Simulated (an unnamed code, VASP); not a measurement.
## LiNbO3: VASP beside the unnamed code

INCAR

```
ALGO = Normal
EDIFF = 1E-6
ENCUT = 520
GGA = PE
ISIF = 2
ISMEAR = 0
LASPH = True
LCHARG = True
LELF = True
LREAL = False
LVHAR = True
LWAVE = False
NBANDS = 45
NELM = 100
PREC = Accurate
SIGMA = 0.05
```

File KPOINTS:

```
k-points
0
Gamma
  6 6 6
```

Contents of POSCAR:

```
LiNbO3
1.0
    2.6785203881      1.5464444671      4.5958052819
   -2.6785203881      1.5464444671      4.5958052819
    0.0000000000     -3.0928889342      4.5958052819
Li Nb O
2 2 6
Direct
    0.2815913687      0.2815913687      0.2815913687
    0.7815913687      0.7815913687      0.7815913687
    0.0004900497      0.0004900497      0.0004900497
    0.5004900497      0.5004900497      0.5004900497
    0.1104619503      0.3580262714      0.7211003599
    0.7211003599      0.1104619503      0.3580262714
    0.3580262714      0.7211003599      0.1104619503
    0.2211003599      0.8580262714      0.6104619503
    0.8580262714      0.6104619503      0.2211003599
    0.6104619503      0.2211003599      0.8580262714
```

Input for the unnamed code:

```yaml
crystal:
  lattice:
    - [2.6785203881, 1.5464444671, 4.5958052819]
    - [-2.6785203881, 1.5464444671, 4.5958052819]
    - [0.0, -3.0928889342, 4.5958052819]
  atoms:
    - { symbol: Li, position: [0.2815913687, 0.2815913687, 0.2815913687] }
    - { symbol: Li, position: [0.7815913687, 0.7815913687, 0.7815913687] }
    - { symbol: Nb, position: [0.0004900497, 0.0004900497, 0.0004900497] }
    - { symbol: Nb, position: [0.5004900497, 0.5004900497, 0.5004900497] }
    - { symbol: O, position: [0.1104619503, 0.3580262714, 0.7211003599] }
    - { symbol: O, position: [0.7211003599, 0.1104619503, 0.3580262714] }
    - { symbol: O, position: [0.3580262714, 0.7211003599, 0.1104619503] }
    - { symbol: O, position: [0.2211003599, 0.8580262714, 0.6104619503] }
    - { symbol: O, position: [0.8580262714, 0.6104619503, 0.2211003599] }
    - { symbol: O, position: [0.6104619503, 0.2211003599, 0.8580262714] }
basis:
  ecutwfc: 520.0
kpoints:
  mp_grid: { grid: [6, 6, 6] }
hamiltonian:
  xc: pbe
  pseudopotentials: { kind: paw, paw: { folder: soft_1 } }
scf:
  occupations: { method: gaussian, width: 0.05 }
output:
  forces: true
  stress: true
  eigenvalues: true
```

Alike in both runs: task single point; functional PBE; k mesh 6 × 6 × 6; occupations gaussian, width 0.05 eV; no spin polarisation.

|  | VASP | unnamed code |
| --- | --- | --- |
| version | VASP 6.6.1 | unnamed code |
| potentials or method | VASP PAW PBE potentials, release 64 (Li_sv, Nb_sv, O) | scalar-relativistic, plane waves, PAW |
| plane-wave cutoff (eV) | 520 | 520 |
| valence electrons in the cell | 68 | 68 |

```tsv
	VASP	unnamed code	unnamed code less VASP
gap on the k mesh at the Fermi level (eV)	3.28	3.29	+0.014
least direct gap on the mesh (eV)	3.35	3.36	+0.012
rms of the force components (eV/Å)	0.338	0.340	+0.0016
```

Atom by atom the forces differ by 0.008 eV/Å (rms over components). The functional is the same, so the differences come from potentials, cutoffs and numerics.

Noted on VASP's run: the cutoff is under 1.25 times that of the potentials, so the pressure is a little rough.

Run times:

|  | VASP | unnamed code |
| --- | --- | --- |
| wall time | not given | 5.5 s |
| run on | 1 core | 4 threads |
| processor | Intel Xeon 8259CL | Arm Neoverse V1 |
| launch command | `mpirun -np 1 vasp_std > vasp.out` | `dft run input.yaml --threads 4 --pin off --max-ram 8192MiB --backend cpu --events-out ev --progress --plain --runs-dir out` |

Each time is that of a single run on a host shared with other jobs, which can slow it. A run may also have computed things that aren't shown. The unnamed code was a development build. These times show the scale of the cost.
